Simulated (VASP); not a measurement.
# FeRu (P-6m2) in VASP: further runs, part 2 of 2

VASP 6.6.1. The steps go on from the part before.

### Step 3. Single point, LDA+U

Contents of INCAR:

```
SYSTEM = FeRu
ALGO = Normal
EDIFF = 1E-6
ENCUT = 520
GGA = CA
ISIF = 2
ISMEAR = -1
LASPH = .TRUE.
LCHARG = .TRUE.
LDAU = .TRUE.
LDAUJ = 0 0
LDAUL = 2 -1
LDAUPRINT = 1
LDAUTYPE = 2
LDAUU = 6 0
LELF = .TRUE.
LMAXMIX = 4
LREAL = .FALSE.
LVHAR = .TRUE.
LWAVE = .FALSE.
NBANDS = 18
NELM = 150
PREC = Accurate
SIGMA = 0.05
```

Contents of KPOINTS:

```
k-points
0
G
  12 12 7
  0 0 0
```

Contents of POSCAR:

```
FeRu
1.0
    2.6428014205      0.0000000000      0.0000000000
   -1.3214007102      2.2887331673      0.0000000000
    0.0000000000      0.0000000000      4.0702270000
Fe Ru
1 1
Direct
    0.0000000000      0.0000000000      0.5000000000
    0.6666666667      0.3333333333      0.0000000000
```

Potentials or basis: VASP PAW LDA potentials, release 64 (Fe, Ru_pv).

The run is started by

```sh
$ cat potpaw_LDA.64/Fe/POTCAR potpaw_LDA.64/Ru_pv/POTCAR > POTCAR
$ mpirun -np 1 vasp_std > vasp.out
```

OUTCAR:

```text
SYSTEM = FeRu
   EDIFF = 1E-6
   ENCUT = 520
   GGA = CA
   ISIF = 2
   ISMEAR = -1
   LASPH = .TRUE.
   LREAL = .FALSE.
   NELM = 150
   PREC = Accurate

 ion  position               nearest neighbor table
   1  0.000  0.000  0.500-   2 2.54   2 2.54   2 2.54   2 2.54   2 2.54   2 2.54
   2  0.667  0.333  0.000-   1 2.54   1 2.54   1 2.54   1 2.54   1 2.54   1 2.54

  LATTYP: Found a hexagonal cell.
 ALAT       =     2.6428014205
 C/A-ratio  =     1.5401183640

  Lattice vectors:

 A1 = (   2.6428014205,   0.0000000000,   0.0000000000)
 A2 = (  -1.3214007102,   2.2887331673,   0.0000000000)
 A3 = (   0.0000000000,   0.0000000000,   4.0702270000)

Analysis of symmetry for initial positions (statically):
=====================================================================
 Subroutine PRICEL returns:
 Original cell was already a primitive cell.

 Routine SETGRP: Setting up the symmetry group for a
 hexagonal supercell.

 Subroutine GETGRP returns: Found 12 space group operations
 (whereof 12 operations were pure point group operations)
 out of a pool of 24 trial point group operations.

The static configuration has the point symmetry D_3h.

Analysis of symmetry for dynamics (positions and initial velocities):
=====================================================================
 Subroutine PRICEL returns:
 Original cell was already a primitive cell.

 Routine SETGRP: Setting up the symmetry group for a
[... 171 lines left out ...]
  o =  0.4391  v =  0.0000  0.0000  0.0000  0.0000  0.0000 -0.0000 -0.0000 -1.0000  0.0000 -0.0000      0.0000  0.0000  0.0000  0.0000  0.0000  0.0000  0.0000  0.0000  0.0000  0.0000
  o =  0.6506  v =  0.0000  0.0000  0.0000  0.0000  0.0000  0.0755 -0.0000 -0.0000 -0.0000  0.9971      0.0000  0.0000  0.0000  0.0000  0.0000  0.0000  0.0000  0.0000  0.0000  0.0000
  o =  0.6506  v =  0.0755 -0.0000 -0.0000 -0.0000  0.9971  0.0000  0.0000  0.0000  0.0000  0.0000      0.0000  0.0000  0.0000  0.0000  0.0000  0.0000  0.0000  0.0000  0.0000  0.0000
  o =  0.6506  v =  0.0000  0.0000  0.0000  0.0000  0.0000  0.9971  0.0000 -0.0000  0.0000 -0.0755      0.0000  0.0000  0.0000  0.0000  0.0000  0.0000  0.0000  0.0000  0.0000  0.0000
  o =  0.6506  v =  0.9971  0.0000 -0.0000  0.0000 -0.0755  0.0000  0.0000  0.0000  0.0000  0.0000      0.0000  0.0000  0.0000  0.0000  0.0000  0.0000  0.0000  0.0000  0.0000  0.0000
  o =  0.7531  v = -0.0000 -0.7770  0.0000  0.6295 -0.0000  0.0000  0.0000  0.0000  0.0000  0.0000      0.0000  0.0000  0.0000  0.0000  0.0000  0.0000  0.0000  0.0000  0.0000  0.0000
  o =  0.7531  v =  0.0000  0.0000  0.0000  0.0000  0.0000 -0.0000 -0.7770  0.0000  0.6295 -0.0000      0.0000  0.0000  0.0000  0.0000  0.0000  0.0000  0.0000  0.0000  0.0000  0.0000
  o =  0.7531  v =  0.0000  0.0000  0.0000  0.0000  0.0000 -0.0000  0.6295 -0.0000  0.7770  0.0000      0.0000  0.0000  0.0000  0.0000  0.0000  0.0000  0.0000  0.0000  0.0000  0.0000
  o =  0.7531  v = -0.0000  0.6295 -0.0000  0.7770  0.0000  0.0000  0.0000  0.0000  0.0000  0.0000      0.0000  0.0000  0.0000  0.0000  0.0000  0.0000  0.0000  0.0000  0.0000  0.0000

 number of electron      21.9999998 magnetization

 Free energy of the ion-electron system (eV)
  ---------------------------------------------------
  ext. energy  EPLUGINS =         0.00000000
  ---------------------------------------------------
  free energy    TOTEN  =       -12.95344963 eV

  energy without entropy =      -12.93703922  energy(sigma->0) =      -12.94524443

 E-fermi :   9.3835     XC(G=0): -14.0069

 val. band max:        9.3537302619   @ k =   0.0833   0.0833   0.4286
 cond. band min:       9.3930782140   @ k =   0.1667   0.0833   0.4286
 fundamental gap:      0.0393479521
 Fermi energy:         9.3834603051

 k-point     1 :       0.0000    0.0000    0.0000
  band No.  band energies     occupation
      1     -33.5047      2.00000
      2     -32.9752      2.00000
      3     -32.9752      2.00000
      4       1.4439      2.00000
      5       3.9344      2.00000
      6       7.0137      2.00000
[... 481 lines left out ...]
      5       4.6439      2.00000
      6       5.3786      2.00000
[... 10 lines left out ...]
     17      19.8549      0.00000
     18      21.4885      0.00000

 [... further k-points ...]
[... 5 lines left out ...]
  --------------------------------------------------------------------------------------
  -------------------------------------------------------------------------------------
  Total       -3.1401326     -3.1401326     -4.1269853     -0.0000000      0.0000000      0.0000000
  in kB     -204.3526339   -204.3526339   -268.5747468     -0.0000000      0.0000000      0.0000000
  external PRESSURE =    -225.7600049 kB  Pullay stress =       0.0000000 kB

 VOLUME and BASIS-vectors are now :
 -----------------------------------------------------------------------------
  energy-cutoff  :      520.00
  volume of cell :       24.62
      direct lattice vectors                 reciprocal lattice vectors
     2.642801421  0.000000000  0.000000000     0.378386356  0.218461465  0.000000000
    -1.321400710  2.288733167  0.000000000     0.000000000  0.436922929  0.000000000
     0.000000000  0.000000000  4.070227000     0.000000000  0.000000000  0.245686543

 POSITION                                       TOTAL-FORCE (eV/Angst)
 -----------------------------------------------------------------------------------
      0.00000      0.00000      2.03511         0.000000      0.000000      0.000000
      1.32140      0.76291      0.00000        -0.000000      0.000000      0.000000
 -----------------------------------------------------------------------------------
    total drift:                               -0.000000      0.000000      0.000000

  FREE ENERGIE OF THE ION-ELECTRON SYSTEM (eV)
  ---------------------------------------------------
  free  energy   TOTEN  =       -12.9534496292 eV

  energy  without entropy=      -12.9370392249  energy(sigma->0) =      -12.94524443
```

stdout:

```text
POSCAR found type information on POSCAR FeRu
 POSCAR found :  2 types and       2 ions
 scaLAPACK will be used
 LDA part: xc-table for (Slater(with rela. corr.)+CA(PZ))
 , standard interpolation
 POSCAR, INCAR and KPOINTS ok, starting setup
 FFT: planning ... GRIDC
 FFT: planning ... GRID_SOFT
 FFT: planning ... GRID
 WAVECAR not read
 entering main loop
```

It took 73 s on 1 thread of Intel Xeon 8259CL, shared host; peak memory 0.15 GiB.

Results:

* Free energy: -12.9534 eV
* Pressure: -22.6 GPa
* Band gap on the k mesh: zero (bands 11 and 12 overlap by 1.74 eV)

Levels at points of the mesh, in eV from the Fermi level:
```csv
k point,band 9,band 10,band 11,band 12,band 13,band 14
"(0.00, 0.00, 0.00)",-1.61,-1.13,-1.13,-0.82,0.80,0.80
"(0.50, 0.00, 0.00)",-1.68,-0.42,0.58,1.15,2.05,3.24
```

Eigenvalues of the final occupation matrices:
```
    site  spin  trace               eigenvalues
site 1 d     1   3.25  0.44 0.65 0.65 0.75 0.75
site 1 d     2   3.25  0.44 0.65 0.65 0.75 0.75
```

Caveat: the cell stands under tension; an empty level that is flat over the whole mesh can mark a ghost state of the potentials, or a narrow d or f band; the run has no spin polarisation; U without spin polarisation on a metal has little footing; the U is typed as a test and isn't derived for this compound.

### Step 4. Single point, LDA, collinear spin, ferromagnetic start

Contents of INCAR:

```
SYSTEM = FeRu
PREC = Accurate
ENCUT = 520
EDIFF = 1E-6
ISMEAR = -1
SIGMA = 0.05
LREAL = .False.
LASPH = .True.
NELM = 150
ALGO = Normal
ISIF = 2
LWAVE = .False.
LCHARG = .True.
ISPIN = 2
MAGMOM = 3 1.5
LORBIT = 11
LMAXMIX = 4
LELF = .True.
LVHAR = .True.
NBANDS = 22
```

Contents of KPOINTS:

```
Automatic mesh
0
Gamma
  12 12 7
  0 0 0
```

POSCAR is that of step 3.

The run is started by

```sh
$ cat potpaw_LDA.64/Fe/POTCAR potpaw_LDA.64/Ru_pv/POTCAR > POTCAR
$ mpirun -np 1 vasp_std > vasp.out
```

It took 2.1 min on 1 thread of Intel Xeon 8259CL, shared host; peak memory 0.18 GiB.

The run converged. Its results:

```yaml
Free_energy: -19.8263 eV
Pressure: -19.8 GPa
Band_gap_on_the_k_mesh: zero (filled and empty bands overlap)
Net_moment: 0.00 μB per cell
Valence_electrons_inside_the_program's_atomic_spheres: Fe 7.31; Ru 12.72
```

Stress tensor (GPa, compression positive):
```
-19.94   0.00   0.00
  0.00 -19.94   0.00
  0.00   0.00 -19.51
```

Levels at points of the mesh, in eV from the Fermi level:
Spin up:
| k point | band 7 | band 8 | band 9 | band 10 | band 11 | band 12 | band 13 | band 14 | band 15 | band 16 |
| --- | --- | --- | --- | --- | --- | --- | --- | --- | --- | --- |
| (0.00, 0.00, 0.00) | -2.40 | -1.51 | -1.15 | -1.15 | -1.12 | -1.12 | 1.01 | 1.01 | 1.27 | 9.71 |
| (0.50, 0.00, 0.00) | -2.43 | -1.91 | -1.42 | -0.99 | 0.53 | 1.46 | 2.03 | 2.88 | 5.71 | 9.95 |
Spin down:
```csv
k point,band 7,band 8,band 9,band 10,band 11,band 12,band 13,band 14,band 15,band 16
"(0.00, 0.00, 0.00)",-2.40,-1.51,-1.14,-1.14,-1.12,-1.12,1.01,1.01,1.27,9.71
"(0.50, 0.00, 0.00)",-2.42,-1.91,-1.42,-0.99,0.54,1.47,2.03,2.89,5.71,9.94
```

Caveat: the cell stands under tension.

### Step 5. Single point, LDA, collinear spin, ferromagnetic start

Contents of INCAR:

```
SYSTEM = FeRu
PREC = Accurate ; ENCUT = 520
EDIFF = 1E-6 ; ISMEAR = -1
SIGMA = 0.05 ; LREAL = .FALSE.
LASPH = .TRUE. ; NELM = 150
ALGO = Normal ; ISIF = 2
LWAVE = .FALSE. ; LCHARG = .TRUE.
ISPIN = 2 ; MAGMOM = 3 1.5
LORBIT = 11 ; LMAXMIX = 4
GGA = CA ; LELF = .TRUE.
LVHAR = .TRUE. ; NBANDS = 22
```

Contents of KPOINTS:

```
Automatic mesh
0
G
  12 12 7
  0 0 0
```

POSCAR is that of step 4.

Potentials or basis: VASP PAW LDA potentials, release 64 (Fe, Ru_pv).

The run is started by

```sh
$ cat potpaw_LDA.64/Fe/POTCAR potpaw_LDA.64/Ru_pv/POTCAR > POTCAR
$ mpirun -np 1 vasp_std > vasp.out
```

OUTCAR:

```text
SYSTEM = FeRu
   PREC = Accurate
   ENCUT = 520
   EDIFF = 1E-6
   ISMEAR = -1
   LREAL = .FALSE.
   LASPH = .TRUE.
   NELM = 150
   ISIF = 2
   ISPIN = 2
   LORBIT = 11
   GGA = CA

 ion  position               nearest neighbor table
   1  0.000  0.000  0.500-   2 2.54   2 2.54   2 2.54   2 2.54   2 2.54   2 2.54
   2  0.667  0.333  0.000-   1 2.54   1 2.54   1 2.54   1 2.54   1 2.54   1 2.54

  LATTYP: Found a hexagonal cell.
 ALAT       =     2.6428014205
 C/A-ratio  =     1.5401183640

  Lattice vectors:

 A1 = (   2.6428014205,   0.0000000000,   0.0000000000)
 A2 = (  -1.3214007102,   2.2887331673,   0.0000000000)
 A3 = (   0.0000000000,   0.0000000000,   4.0702270000)

Analysis of symmetry for initial positions (statically):
=====================================================================
 Subroutine PRICEL returns:
 Original cell was already a primitive cell.

 Routine SETGRP: Setting up the symmetry group for a
 hexagonal supercell.

 Subroutine GETGRP returns: Found 12 space group operations
 (whereof 12 operations were pure point group operations)
[... 790 lines left out ...]

 k-point     1 :       0.0000    0.0000    0.0000
  band No.  band energies     occupation
      1     -33.2199      1.00000
      2     -32.7182      1.00000
      3     -32.7182      1.00000
      4       1.4446      1.00000
      5       3.9767      1.00000
      6       7.2393      1.00000
[... 589 lines left out ...]
     21      28.2787      0.00000
     22      31.3068      0.00000

 [... further k-points ...]
[... 5 lines left out ...]
  --------------------------------------------------------------------------------------
  -------------------------------------------------------------------------------------
  Total       -3.0640913     -3.0640913     -2.9981640     -0.0000000     -0.0000000     -0.0000000
  in kB     -199.4040420   -199.4040420   -195.1136473     -0.0000000     -0.0000000     -0.0000000
  external PRESSURE =    -197.9739104 kB  Pullay stress =       0.0000000 kB

 VOLUME and BASIS-vectors are now :
 -----------------------------------------------------------------------------
  energy-cutoff  :      520.00
  volume of cell :       24.62
      direct lattice vectors                 reciprocal lattice vectors
     2.642801421  0.000000000  0.000000000     0.378386356  0.218461465  0.000000000
    -1.321400710  2.288733167  0.000000000     0.000000000  0.436922929  0.000000000
     0.000000000  0.000000000  4.070227000     0.000000000  0.000000000  0.245686543

 POSITION                                       TOTAL-FORCE (eV/Angst)
 -----------------------------------------------------------------------------------
      0.00000      0.00000      2.03511         0.000000      0.000000      0.000000
      1.32140      0.76291      0.00000        -0.000000      0.000000      0.000000
 -----------------------------------------------------------------------------------
    total drift:                               -0.000000      0.000000      0.000000

  FREE ENERGIE OF THE ION-ELECTRON SYSTEM (eV)
  ---------------------------------------------------
  free  energy   TOTEN  =       -19.8262956369 eV

  energy  without entropy=      -19.8077935844  energy(sigma->0) =      -19.81704461

 total charge

# of ion       s       p       d       tot
------------------------------------------
    1        0.477   0.540   6.294   7.311
    2        0.428   6.326   5.968  12.722
--------------------------------------------------
tot          0.905   6.865  12.262  20.033

 magnetization (x)

# of ion       s       p       d       tot
------------------------------------------
    1       -0.000  -0.000   0.004   0.004
    2       -0.000  -0.000  -0.001  -0.001
--------------------------------------------------
tot         -0.000  -0.000   0.004   0.003
```

OSZICAR:

```text
N       E                     dE             d eps       ncg     rms          rms(c)
DAV:   1     0.170356004126E+03    0.17036E+03   -0.11523E+04  6912   0.122E+03
DAV:   2    -0.162237743907E+02   -0.18658E+03   -0.17742E+03  6898   0.319E+02
DAV:   3    -0.215082472415E+02   -0.52845E+01   -0.52077E+01  8314   0.625E+01
DAV:   4    -0.215659212397E+02   -0.57674E-01   -0.57590E-01  6978   0.626E+00
DAV:   5    -0.215668960608E+02   -0.97482E-03   -0.97481E-03  7982   0.866E-01    0.218E+01
DAV:   6    -0.324694639390E+02   -0.10903E+02   -0.78955E+01  7886   0.952E+01    0.382E+01
DAV:   7    -0.198424456280E+02    0.12627E+02   -0.29786E+01  8652   0.712E+01    0.345E+00
DAV:   8    -0.198342029927E+02    0.82426E-02   -0.47368E-01  7692   0.486E+00    0.221E+00
DAV:   9    -0.198276091975E+02    0.65938E-02   -0.12969E-02  9658   0.105E+00    0.127E+00
DAV:  10    -0.198250746484E+02    0.25345E-02   -0.39468E-02  8798   0.157E+00    0.652E-01
DAV:  11    -0.198260173337E+02   -0.94269E-03   -0.61205E-03  9332   0.719E-01    0.203E-01
DAV:  12    -0.198260912631E+02   -0.73929E-04   -0.54689E-04 10078   0.190E-01    0.135E-01
DAV:  13    -0.198261563375E+02   -0.65074E-04   -0.22211E-04  9522   0.140E-01    0.790E-02
DAV:  14    -0.198262107077E+02   -0.54370E-04   -0.20138E-04  9454   0.132E-01    0.623E-02
DAV:  15    -0.198262232467E+02   -0.12539E-04   -0.14123E-05  7876   0.313E-02    0.558E-02
DAV:  16    -0.198262861359E+02   -0.62889E-04   -0.66930E-04  8464   0.237E-01    0.222E-02
DAV:  17    -0.198262949656E+02   -0.88297E-05   -0.10079E-04 10226   0.859E-02    0.774E-03
DAV:  18    -0.198262956369E+02   -0.67131E-06   -0.33644E-06  3714   0.160E-02
   1 F= -.19826296E+02 E0= -.19817045E+02  d E =-.185021E-01  mag=     0.0014
```

stdout:

```text
POSCAR found type information on POSCAR FeRu
 POSCAR found :  2 types and       2 ions
 scaLAPACK will be used
 LDA part: xc-table for (Slater(with rela. corr.)+CA(PZ))
 , standard interpolation
 POSCAR, INCAR and KPOINTS ok, starting setup
 FFT: planning ... GRIDC
 FFT: planning ... GRID_SOFT
 FFT: planning ... GRID
 WAVECAR not read
 entering main loop
```

Wall time 2.3 min (1 thread of Intel Xeon 8259CL, shared host); peak memory 0.18 GiB.

Results:

* Free energy: -19.8263 eV
* Pressure: -19.8 GPa
* Band gap on the k mesh: zero (filled and empty bands overlap)
* Net moment: 0.00 μB per cell
* Valence electrons inside the program's atomic spheres: Fe 7.31; Ru 12.72

Caveat: the cell stands under tension.
